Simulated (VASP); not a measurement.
Write the native input for VASP 6.6.1 that does the following.

| Item | Value |
| --- | --- |
| Task | single point |
| Functional | PBE |
| Potentials or basis | VASP PAW PBE potentials, release 64 (Fe, O) |
| Cutoff | 520 eV |
| k mesh | 14 × 14 × 14 |
| Occupations | gaussian, width 0.05 eV |
| Spin | no spin polarisation |
| Dipole correction | no |
| Further INCAR settings | ALGO = Normal; EDIFF = 1e-07; NBANDS = 14 |

The structure of FeO (Wuestite) lies in POSCAR:

```
FeO
1.0
    0.0000000000      2.0587403668      2.0587403668
    2.0587403668      0.0000000000      2.0587403668
    2.0587403668      2.0587403668      0.0000000000
Fe O
1 1
Direct
    0.0000000000      0.0000000000      0.0000000000
    0.5000000000      0.5000000000      0.5000000000
```

This cell differs from its parent crystal: volume scaled by 1.020.

These files were run (other wordings do the same):

INCAR

```
SYSTEM = FeO
  PREC = Accurate
  ENCUT = 520
  EDIFF = 1E-7
  ISMEAR = 0
  SIGMA = 0.05
  LREAL = .False.
  LASPH = .True.
  NELM = 60
  ALGO = Normal
  ISIF = 2
  LWAVE = .False.
  LCHARG = .True.
  GGA = PE
  LELF = .True.
  LVHAR = .True.
  NBANDS = 14
```

KPOINTS

```
regular mesh
0
Gamma
  14 14 14
  0 0 0
```

Potentials or basis: VASP PAW PBE potentials, release 64 (Fe, O).

Command:

```sh
$ cat potpaw_PBE.64/Fe/POTCAR potpaw_PBE.64/O/POTCAR > POTCAR
$ mpirun -np 1 vasp_std > vasp.out
```

Results of the run:

| Quantity | Value |
| --- | --- |
| Pressure | -3.5 GPa |
| Band gap on the k mesh | zero (band 7 reaches 7.19 eV, above the bottom of band 8 at 6.14 eV) |

Caveat: the run has no spin polarisation; semilocal functionals often make such compounds metallic where correlation or magnetic order opens a gap, which also shifts bond lengths.

Wall time 24 s on 1 thread of AMD EPYC 7R43 64-Core Processor (Zen 3) (shared host), peak memory 0.12 GiB.
